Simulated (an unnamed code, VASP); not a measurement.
**Two plane-wave programs on TiTl2I6O18**

Contents of INCAR:

```
SYSTEM = TiTl2I6O18
ALGO = Normal
EDIFF = 1E-8
ENCUT = 520
GGA = PE
ISIF = 2
ISMEAR = -1
KPAR = 4
LASPH = .TRUE.
LCHARG = .FALSE.
LEFG = .TRUE.
LREAL = Auto
LWAVE = .FALSE.
NBANDS = 113
NELM = 100
PREC = Accurate
SIGMA = 0.02
```

The input KPOINTS:

```
k-points
0
G
  3 3 3
  0 0 0
```

POSCAR

```
TiTl2I6O18
1.0
    5.9366840000      3.2957174091      3.7984333333
   -5.9366840000      3.2957174091      3.7984333333
    0.0000000000     -6.5914348183      3.7984333333
Ti Tl I O
1 2 6 18
Direct
    0.5000000000      0.5000000000      0.5000000000
    0.8310449067      0.8310449067      0.8310449067
    0.1689550933      0.1689550933      0.1689550933
    0.7049203096      0.1239830861      0.3398162741
    0.3398162741      0.7049203096      0.1239830861
    0.1239830861      0.3398162741      0.7049203096
    0.2950796904      0.8760169139      0.6601837259
    0.6601837259      0.2950796904      0.8760169139
    0.8760169139      0.6601837259      0.2950796904
    0.5482517356      0.2982120806      0.3357741849
    0.3357741849      0.5482517356      0.2982120806
    0.2982120806      0.3357741849      0.5482517356
    0.4517482644      0.7017879194      0.6642258151
    0.6642258151      0.4517482644      0.7017879194
    0.7017879194      0.6642258151      0.4517482644
    0.9077192196      0.2916213863      0.3928879518
    0.3928879518      0.9077192196      0.2916213863
    0.2916213863      0.3928879518      0.9077192196
    0.0922807804      0.7083786137      0.6071120482
    0.6071120482      0.0922807804      0.7083786137
    0.7083786137      0.6071120482      0.0922807804
    0.6859769116      0.0798355174      0.0962098378
    0.0962098378      0.6859769116      0.0798355174
    0.0798355174      0.0962098378      0.6859769116
    0.3140230884      0.9201644826      0.9037901622
    0.9037901622      0.3140230884      0.9201644826
    0.9201644826      0.9037901622      0.3140230884
```

Input for the unnamed code:

```yaml
crystal:
  lattice:
    - [5.936684, 3.2957174091, 3.7984333333]
    - [-5.936684, 3.2957174091, 3.7984333333]
    - [0.0, -6.5914348183, 3.7984333333]
  atoms:
    - { symbol: Ti, position: [0.5, 0.5, 0.5] }
    - { symbol: Tl, position: [0.8310449067, 0.8310449067, 0.8310449067] }
    - { symbol: Tl, position: [0.1689550933, 0.1689550933, 0.1689550933] }
    - { symbol: I, position: [0.7049203096, 0.1239830861, 0.3398162741] }
    - { symbol: I, position: [0.3398162741, 0.7049203096, 0.1239830861] }
    - { symbol: I, position: [0.1239830861, 0.3398162741, 0.7049203096] }
    - { symbol: I, position: [0.2950796904, 0.8760169139, 0.6601837259] }
    - { symbol: I, position: [0.6601837259, 0.2950796904, 0.8760169139] }
    - { symbol: I, position: [0.8760169139, 0.6601837259, 0.2950796904] }
    - { symbol: O, position: [0.5482517356, 0.2982120806, 0.3357741849] }
    - { symbol: O, position: [0.3357741849, 0.5482517356, 0.2982120806] }
    - { symbol: O, position: [0.2982120806, 0.3357741849, 0.5482517356] }
    - { symbol: O, position: [0.4517482644, 0.7017879194, 0.6642258151] }
    - { symbol: O, position: [0.6642258151, 0.4517482644, 0.7017879194] }
    - { symbol: O, position: [0.7017879194, 0.6642258151, 0.4517482644] }
    - { symbol: O, position: [0.9077192196, 0.2916213863, 0.3928879518] }
    - { symbol: O, position: [0.3928879518, 0.9077192196, 0.2916213863] }
    - { symbol: O, position: [0.2916213863, 0.3928879518, 0.9077192196] }
    - { symbol: O, position: [0.0922807804, 0.7083786137, 0.6071120482] }
    - { symbol: O, position: [0.6071120482, 0.0922807804, 0.7083786137] }
    - { symbol: O, position: [0.7083786137, 0.6071120482, 0.0922807804] }
    - { symbol: O, position: [0.6859769116, 0.0798355174, 0.0962098378] }
    - { symbol: O, position: [0.0962098378, 0.6859769116, 0.0798355174] }
    - { symbol: O, position: [0.0798355174, 0.0962098378, 0.6859769116] }
    - { symbol: O, position: [0.3140230884, 0.9201644826, 0.9037901622] }
    - { symbol: O, position: [0.9037901622, 0.3140230884, 0.9201644826] }
    - { symbol: O, position: [0.9201644826, 0.9037901622, 0.3140230884] }
kpoints:
  mp_grid: { grid: [3, 3, 3] }
scf:
  occupations: { method: fermi_dirac, width: 0.02 }
hamiltonian:
  xc: pbe
  pseudopotentials: { kind: paw }
output:
  forces: true
  stress: true
  populations: true
  efg:
    quadrupole_moments_barn: { Ti: 0.247, I: -0.68822, O: -0.02558 }
    contact_densities: true
```

Change from the starting cell: x stretched by +4 %.

Alike in both runs: task electric field gradients; functional PBE; k mesh 3 × 3 × 3; occupations fermi-dirac, width 0.02 eV; no spin polarisation.

```csv
,VASP,unnamed code
version,VASP 6.6.1,unnamed code
potentials or method,"VASP PAW PBE potentials, release 64 (Ti_sv, Tl_d, I, O)","plane-wave PAW, scalar-relativistic"
plane-wave cutoff (eV),520,420
valence electrons in the cell,188,248
```

```csv
,VASP,unnamed code,unnamed code less VASP
gap on the k mesh at the Fermi level (eV),2.48,2.50,+0.020
pressure (GPa),-2.0,-1.7,+0.33
"traceless stress, the component that is largest in VASP (GPa)",-2.74,-2.75,-0.013
rms of the force components (eV/Å),0.420,0.403,-0.0166
size of Vzz on the site where it differs most (V/Å²),482.4,489.6,+7.22
```

Atom by atom the forces differ by 0.031 eV/Å (rms over components). With one functional, cell and mesh, what is left measures potentials, basis and numerics. VASP's potentials hold 188 valence electrons a cell and the unnamed code's 248, so a difference there can come from the potentials and not from the codes.

Neither program's run includes spin-orbit coupling.

Run times:

|  | unnamed code | VASP |
| --- | --- | --- |
| wall time | 100 s | not given |
| run on | 2 threads | 4 cores (one MPI rank each) |
| processor | Intel Xeon at 2.5 GHz (Skylake/Cascade Lake) | Intel Xeon Platinum 8259CL (Skylake/Cascade Lake) |
| launch command | `dft run input.yaml --threads 2 --pin off --max-ram 5120MiB --backend cpu --events-out ev --progress --plain --runs-dir out` | `mpirun -np 4 vasp_std > vasp.out` |

Each time is that of a single run on a shared host, so it is rough. A time includes anything else that the run computed. The unnamed code was a development build. These times show the scale of the cost.
